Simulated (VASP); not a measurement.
# Ni2O (antifluorite type) (Fm-3m) in VASP: further runs

Ni2O (antifluorite type) is run at these levels: PBE; tasks: single point.

All numbers are computed with VASP 6.6.1; they aren't measurements. Logs are shortened: lines on timing, memory, paths and dates and some standing lists are left out, and cuts for length are marked.

## 1. The cell of the first run

Symmetry: Fm-3m, No. 225, cubic system. Conventional cell: a = 4.918 Å, b = 4.918 Å, c = 4.918 Å, α = 90.00°, β = 90.00°, γ = 90.00°. Within 2.8 Å of Ni (site symmetry -43m) lie 4 O at 2.13 Å and 6 Ni at 2.46 Å. Within 2.8 Å of O (site symmetry m-3m) lie 8 Ni at 2.13 Å.

## 2. Single point, PBE

File INCAR:

```
SYSTEM = Ni2O
PREC = Accurate
ENCUT = 600
EDIFF = 1E-6
ISMEAR = -1
SIGMA = 0.06122561905347299
LREAL = .FALSE.
LASPH = .TRUE.
NELM = 120
ALGO = Normal
ISIF = 2
LWAVE = .FALSE.
LCHARG = .FALSE.
GGA = PE
NBANDS = 20
GGA_COMPAT = .FALSE.
```

File KPOINTS:

```
Automatic mesh
0
G
  13 13 13
  0 0 0
```

File POSCAR:

```
Ni2O
1.0
    0.0000000000      2.4590906200      2.4590906200
    2.4590906200      0.0000000000      2.4590906200
    2.4590906200      2.4590906200      0.0000000000
Ni O
2 1
Direct
    0.2500000000      0.2500000000      0.2500000000
    0.7500000000      0.7500000000      0.7500000000
    0.0000000000      0.0000000000      0.0000000000
```

Potentials or basis: VASP PAW PBE potentials, release 64 (Ni, O).

Launch:

```sh
> cat potpaw_PBE.64/Ni/POTCAR potpaw_PBE.64/O/POTCAR > POTCAR
> mpirun -np 1 vasp_std > vasp.out
```

OUTCAR:

```text
SYSTEM = Ni2O
   PREC = Accurate
   ENCUT = 600
   EDIFF = 1E-6
   ISMEAR = -1
   LREAL = .FALSE.
   LASPH = .TRUE.
   NELM = 120
   ISIF = 2
   GGA = PE

 ion  position               nearest neighbor table
   1  0.250  0.250  0.250-   3 2.13   3 2.13   3 2.13   3 2.13   2 2.46   2 2.46   2 2.46   2 2.46
                             2 2.46   2 2.46
   2  0.750  0.750  0.750-   3 2.13   3 2.13   3 2.13   3 2.13   1 2.46   1 2.46   1 2.46   1 2.46
                             1 2.46   1 2.46
   3  0.000  0.000  0.000-   1 2.13   2 2.13   2 2.13   2 2.13   2 2.13   1 2.13   1 2.13   1 2.13

  LATTYP: Found a face centered cubic cell.
 ALAT       =     4.9181812400

  Lattice vectors:

 A1 = (   0.0000000000,   2.4590906200,   2.4590906200)
 A2 = (   2.4590906200,   0.0000000000,   2.4590906200)
 A3 = (   2.4590906200,   2.4590906200,   0.0000000000)

Analysis of symmetry for initial positions (statically):
=====================================================================
 Subroutine PRICEL returns:
 Original cell was already a primitive cell.

 Routine SETGRP: Setting up the symmetry group for a
 face centered cubic supercell.

 Subroutine GETGRP returns: Found 48 space group operations
 (whereof 48 operations were pure point group operations)
 out of a pool of 48 trial point group operations.

The static configuration has the point symmetry O_h .

Analysis of symmetry for dynamics (positions and initial velocities):
=====================================================================
 Subroutine PRICEL returns:
 Original cell was already a primitive cell.

 Routine SETGRP: Setting up the symmetry group for a
 face centered cubic supercell.

 Subroutine GETGRP returns: Found 48 space group operations
 (whereof 48 operations were pure point group operations)
 out of a pool of 48 trial point group operations.

The dynamic configuration has the point symmetry O_h .

 Subroutine INISYM returns: Found 48 space group operations
 (whereof 48 operations are pure point group operations),
 and found     1 'primitive' translations

----------------------------------------------------------------------------------------

                                     Primitive cell

  volume of cell :      29.7409

  direct lattice vectors                    reciprocal lattice vectors
     0.000000000  2.459090620  2.459090620    -0.203327196  0.203327196  0.203327196
     2.459090620  0.000000000  2.459090620     0.203327196 -0.203327196  0.203327196
     2.459090620  2.459090620  0.000000000     0.203327196  0.203327196 -0.203327196

  length of vectors
[... 83 lines left out ...]
   NELM   =    120;   NELMIN=  2; NELMDL= -5     # of ELM steps
   EDIFF  = 0.1E-05   stopping-criterion for ELM
   LREAL  =      F    real-space projection
   EDIFFG = 0.1E-04   stopping-criterion for IOM
   NSW    =      0    number of steps for IOM
   IBRION =     -1    ionic relax: 0-MD 1-quasi-New 2-CG
   NFREE  =      0    steps in history (QN), initial steepest desc. (CG)
   ISIF   =      2    stress and relaxation
   ISYM   =      2    0-nonsym 1-usesym 2-fastsym
   POTIM  = 0.5000    time-step for ionic-motion
   TEBEG  =    0.0;   TEEND  =   0.0 temperature during run
   PSTRESS=    0.0 pullay stress
   NELECT =      26.0000    total number of electrons
   NUPDOWN=      -1.0000    fix difference up-down
   EMIN   =  10.00;   EMAX   =-10.00  energy-range for DOS
   EFERMI =   0.00;   METHOD = LEGACY
   ISMEAR =    -1;   SIGMA  =   0.06  broadening in eV -4-tet -1-fermi 0-gaus
   EFERMI_NEDOS =   21; number of points for ismear=-14 and -15
   IALGO  =     38    algorithm
   IMIX   =      4    mixing-type and parameters
     AMIX     =   0.40;   BMIX     =  1.00
     AMIX_MAG =   1.60;   BMIX_MAG =  1.00
  volume/ion in A,a.u.               =       9.91        66.90
  Fermi-wavevector in a.u.,A,eV,Ry     =   1.565362  2.958105 33.339141  2.450358
  Thomas-Fermi vector in A             =   2.667849
   LORBIT       =      0    0 simple, 1 ext, 2 COOP (PROOUT), +10 PAW based schemes
   GGA     = PE    functional components
   LHFCALC =     F    Hartree Fock is set to
   AEXX    =    0.0000 exact exchange contribution
   IVDW    =     0    specifies the selected vdW correction
   LEPSILON=     F    determine dielectric tensor
   LRPA    =     F    only Hartree local field effects (RPA)
 non-spin polarized calculation
  energy-cutoff  :      600.00
  volume of cell :       29.74
 maximum number of plane-waves:      1010
   NGX = 13   NGY = 13   NGZ = 13

 number of electron      26.0000022 magnetization

 Free energy of the ion-electron system (eV)
  ---------------------------------------------------
  ext. energy  EPLUGINS =         0.00000000
  ---------------------------------------------------
  free energy    TOTEN  =       -14.88742710 eV

  energy without entropy =      -14.78929968  energy(sigma->0) =      -14.83836339

 E-fermi :   8.7065     XC(G=0): -12.7187

 val. band max:        8.7059789420   @ k =  -0.3077   0.3077   0.0769
 cond. band min:       8.7090616240   @ k =  -0.3846   0.2308   0.0000
 fundamental gap:      0.0030826820
 Fermi energy:         8.7064831880

 k-point     1 :       0.0000    0.0000    0.0000
  band No.  band energies     occupation
      1     -11.9449      2.00000
      2       1.9223      2.00000
      3       1.9223      2.00000
      4       1.9223      2.00000
      5       5.2467      2.00000
      6       5.3449      2.00000
[... 541 lines left out ...]
     19      21.2597      0.00000
     20      24.4039      0.00000

 [... further k-points ...]

------------------------ aborting loop because EDIFF is reached ----------------------------------------

  FORCE on cell =-STRESS in cart. coord.  units (eV):
  Direction    XX          YY          ZZ          XY          YZ          ZX
  --------------------------------------------------------------------------------------
  -------------------------------------------------------------------------------------
  Total        2.0211037      2.0211037      2.0211037      0.0000000     -0.0000000     -0.0000000
  in kB      108.8793639    108.8793639    108.8793639      0.0000000     -0.0000000     -0.0000000
  external PRESSURE =     108.8793639 kB  Pullay stress =       0.0000000 kB

 VOLUME and BASIS-vectors are now :
 -----------------------------------------------------------------------------
  energy-cutoff  :      600.00
  volume of cell :       29.74
      direct lattice vectors                 reciprocal lattice vectors
     0.000000000  2.459090620  2.459090620    -0.203327196  0.203327196  0.203327196
     2.459090620  0.000000000  2.459090620     0.203327196 -0.203327196  0.203327196
     2.459090620  2.459090620  0.000000000     0.203327196  0.203327196 -0.203327196

 POSITION                                       TOTAL-FORCE (eV/Angst)
 -----------------------------------------------------------------------------------
      1.22955      1.22955      1.22955         0.000000      0.000000     -0.000000
      3.68864      3.68864      3.68864        -0.000000     -0.000000     -0.000000
      0.00000      0.00000      0.00000        -0.000000      0.000000      0.000000
 -----------------------------------------------------------------------------------
    total drift:                                0.000000      0.000000      0.000000

  FREE ENERGIE OF THE ION-ELECTRON SYSTEM (eV)
  ---------------------------------------------------
  free  energy   TOTEN  =       -14.8874270996 eV

  energy  without entropy=      -14.7892996844  energy(sigma->0) =      -14.83836339
```

OSZICAR:

```text
N       E                     dE             d eps       ncg     rms          rms(c)
DAV:   1     0.166977410224E+03    0.16698E+03   -0.13950E+04  3424   0.199E+03
DAV:   2    -0.405661309247E+01   -0.17103E+03   -0.16075E+03  3448   0.330E+02
DAV:   3    -0.170410911495E+02   -0.12984E+02   -0.12509E+02  3736   0.103E+02
DAV:   4    -0.172666939078E+02   -0.22560E+00   -0.22488E+00  3716   0.134E+01
DAV:   5    -0.172712518808E+02   -0.45580E-02   -0.45577E-02  4052   0.192E+00    0.144E+01
DAV:   6    -0.184963120915E+02   -0.12251E+01   -0.25698E+01  4272   0.849E+01    0.198E+01
DAV:   7    -0.148947594947E+02    0.36016E+01   -0.12232E+01  4028   0.589E+01    0.476E+00
DAV:   8    -0.148888800863E+02    0.58794E-02   -0.55446E-01  3508   0.631E+00    0.141E+00
DAV:   9    -0.148879852329E+02    0.89485E-03   -0.24069E-02  3908   0.144E+00    0.376E-01
DAV:  10    -0.148878498108E+02    0.13542E-03   -0.48714E-03  4628   0.711E-01    0.192E-01
DAV:  11    -0.148874943756E+02    0.35544E-03   -0.60618E-04  3936   0.287E-01    0.100E-01
DAV:  12    -0.148874305127E+02    0.63863E-04   -0.48744E-04  3744   0.192E-01    0.256E-02
DAV:  13    -0.148874283073E+02    0.22055E-05   -0.12075E-05  3644   0.351E-02    0.798E-03
DAV:  14    -0.148874272210E+02    0.10863E-05   -0.85495E-07  2056   0.102E-02    0.371E-03
DAV:  15    -0.148874270996E+02    0.12141E-06   -0.66717E-07  1828   0.115E-02
   1 F= -.14887427E+02 E0= -.14838363E+02  d E =-.981274E-01
```

stdout:

```text
POSCAR found type information on POSCAR NiO
 POSCAR found :  2 types and       3 ions
 scaLAPACK will be used
 LDA part: xc-table for (Slater+PW92), standard interpolation
 POSCAR, INCAR and KPOINTS ok, starting setup
 FFT: planning ... GRIDC
 FFT: planning ... GRID_SOFT
 FFT: planning ... GRID
 WAVECAR not read
 entering main loop
```

Run time: 48 s. Hardware: 1 thread of Intel Xeon 8481C, shared host; peak memory 0.19 GiB.

Results:

```
Free energy            : -14.8874 eV
Pressure               : 10.9 GPa
Band gap on the k mesh : zero (bands 13 and 14 overlap by 0.41 eV)
```

Caveat: the cell stands under pressure; the run has no spin polarisation.

## 3. Single point, PBE

This run uses another cell than the first one, of 10.34 Å³/atom.

File INCAR:

```
PREC     = Accurate       # precision mode
ENCUT    = 600            # plane-wave cutoff, eV
EDIFF    = 1E-6           # SCF threshold, eV
ISMEAR   = -1             # smearing method
SIGMA    = 0.06122561905347299 # smearing width, eV
LREAL    = False          # projectors in reciprocal space
LASPH    = True           # aspherical terms in the spheres
NELM     = 120            # most SCF steps
ALGO     = Normal         # electronic algorithm
ISIF     = 2              # what is computed and relaxed
LWAVE    = False          # write WAVECAR
LCHARG   = True           # write CHGCAR
GGA      = PE             # functional
LELF     = True           # ELF
LVHAR    = True         
NBANDS   = 20             # bands
GGA_COMPAT= False
```

File KPOINTS:

```
regular mesh
0
Gamma
  13 13 13
```

File POSCAR:

```
Ni2O
1.0
    0.0000000000      2.4934879508      2.4934879508
    2.4934879508      0.0000000000      2.4934879508
    2.4934879508      2.4934879508      0.0000000000
Ni O
2 1
Direct
    0.2500000000      0.2500000000      0.2500000000
    0.7500000000      0.7500000000      0.7500000000
    0.0000000000      0.0000000000      0.0000000000
```

Potentials or basis: VASP PAW PBE potentials, release 64 (Ni, O).

Launch:

```sh
> cat potpaw_PBE.64/Ni/POTCAR potpaw_PBE.64/O/POTCAR > POTCAR
> mpirun -np 1 vasp_std > vasp.out
```

Wall time 1.8 min (1 thread of Intel Xeon 8481C, shared host); peak memory 0.2 GiB.

It converged, with:

```yaml
Free_energy: -14.9436 eV
Pressure: 3.0 GPa
Band_gap_on_the_k_mesh: zero (bands 13 and 14 overlap by 0.38 eV)
```

Levels at points of the mesh, in eV from the Fermi level:
```tsv
k point	band 9	band 10	band 11	band 12	band 13	band 14	band 15	band 16	band 17	band 18
(0.00, 0.00, 0.00)	-0.52	-0.52	0.00	0.00	0.00	0.13	0.13	8.27	8.27	8.27
```

Caveat: the cell stands under pressure; the run has no spin polarisation. With open d or f shells a metallic result of PBE can be an artefact of self-interaction; +U or a hybrid may open a gap.

## 4. Single point, PBE

This run uses another cell than the first one, of 10.55 Å³/atom.

File INCAR:

```
SYSTEM = Ni2O
PREC = Accurate ; ENCUT = 600
EDIFF = 1E-6 ; ISMEAR = -1
SIGMA = 0.06122561905347299 ; LREAL = .FALSE.
LASPH = .TRUE. ; NELM = 120
ALGO = Normal ; ISIF = 2
LWAVE = .FALSE. ; LCHARG = .FALSE.
GGA = PE ; NBANDS = 20
GGA_COMPAT = .FALSE.
```

File KPOINTS:

```
regular mesh
0
G
  13 13 13
  0 0 0
```

File POSCAR:

```
Ni2O
1.0
    0.0000000000      2.5103363534      2.5103363534
    2.5103363534      0.0000000000      2.5103363534
    2.5103363534      2.5103363534      0.0000000000
Ni O
2 1
Direct
    0.2500000000      0.2500000000      0.2500000000
    0.7500000000      0.7500000000      0.7500000000
    0.0000000000      0.0000000000      0.0000000000
```

Launch:

```sh
> cat potpaw_PBE.64/Ni/POTCAR potpaw_PBE.64/O/POTCAR > POTCAR
> mpirun -np 1 vasp_std > vasp.out
```

It took 2.6 min on 1 thread of Intel Xeon (Emerald Rapids), shared host; peak memory 0.2 GiB.

Results (log left out):

```
Free energy            : -14.9504 eV
Pressure               : -0.1 GPa
Band gap on the k mesh : zero (bands 13 and 14 overlap by 0.37 eV)
```

Levels at points of the mesh, in eV from the Fermi level:
```
           k point  band 11  band 12  band 13  band 14  band 15  band 16
(0.00, 0.00, 0.00)     0.00     0.00     0.00     0.12     0.12     8.19
```

Caveat: the run has no spin polarisation. Spin polarisation is off, so any magnetic state and its effect on volume and gap are missing.

## 5. Overview

```tsv
cell	gap on the mesh (eV)	pressure (GPa)
a = 3.478 Å, angles 60.0°, 3 atoms	none	10.9
a = 3.526 Å, angles 60.0°, 3 atoms	none	3.0
a = 3.550 Å, angles 60.0°, 3 atoms	none	-0.1
```

Alike in all rows: task single point; level PBE; potentials or basis VASP PAW PBE potentials, release 64 (Ni, O); no spin polarisation; k mesh 13 × 13 × 13; cutoff (eV) 600; smearing fermi-dirac 0.0612256 eV.

Caveats: the run has no spin polarisation; the cell stands under pressure (at least some runs).

Absolute energies hang on the potentials; compare differences alone.
